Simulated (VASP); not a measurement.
Wanted: the native input for a VASP 6.6.1 run.

* Task: relaxation of cell and atoms
* Functional: PBEsol
* Potentials or basis: VASP PAW PBE potentials, release 64 (Ir)
* Cutoff: 500 eV
* k mesh: 18 × 18 × 18
* Occupations: gaussian, width 0.1 eV
* Spin: no spin polarisation
* Dipole correction: no
* Further INCAR settings: ALGO = Normal; EDIFF = 1e-07; IBRION = 2; EDIFFG = -0.002; NSW = 100; ISIF = 3

The structure of Ir lies in POSCAR:

```
Ir
1.0
    0.0000000000      1.9150000000      1.9150000000
    1.9150000000      0.0000000000      1.9150000000
    1.9150000000      1.9150000000      0.0000000000
Ir
1
Direct
    0.0000000000      0.0000000000      0.0000000000
```

The input as run:

INCAR

```
ALGO = Normal ; EDIFF = 1E-7
EDIFFG = -0.002 ; ENCUT = 500
GGA = PS ; GGA_COMPAT = F
IBRION = 2 ; ISIF = 3
ISMEAR = 0 ; LASPH = T
LCHARG = F ; LREAL = F
LWAVE = F ; NELM = 120
NELMIN = 4 ; NSW = 100
PREC = Accurate ; SIGMA = 0.1
```

KPOINTS

```
k-points
0
Gamma
  18 18 18
```

Potentials or basis: VASP PAW PBE potentials, release 64 (Ir).

Command:

```sh
$ cat potpaw_PBE.64/Ir/POTCAR > POTCAR
$ mpirun -np 1 vasp_std > vasp.out
```

Results of the run:

```json
{"Relaxed volume": "14.08 Å³/atom", "Relaxed cell": "a = 2.711 Å, b = 2.711 Å, c = 2.711 Å, α = 60.00°, β = 60.00°, γ = 60.00°", "Space group after relaxing (to 0.1 Å)": "Fm-3m (No. 225)", "Energy gained by relaxing": "0.1 meV/atom", "Ionic steps": "3", "Pressure after relaxing": "0.0 GPa", "Band gap on the k mesh": "zero (an odd number of electrons rules out a gap without spin polarisation)"}
```

Caveat: the PAW data sets were made with another functional, which shifts forces and pressure a little; spin-orbit coupling is left out, which moves the levels of the heavy elements.

Wall time 46 s on 1 thread of Intel(R) Xeon(R) Processor (Emerald Rapids), with other jobs on the host, peak memory 0.15 GiB.
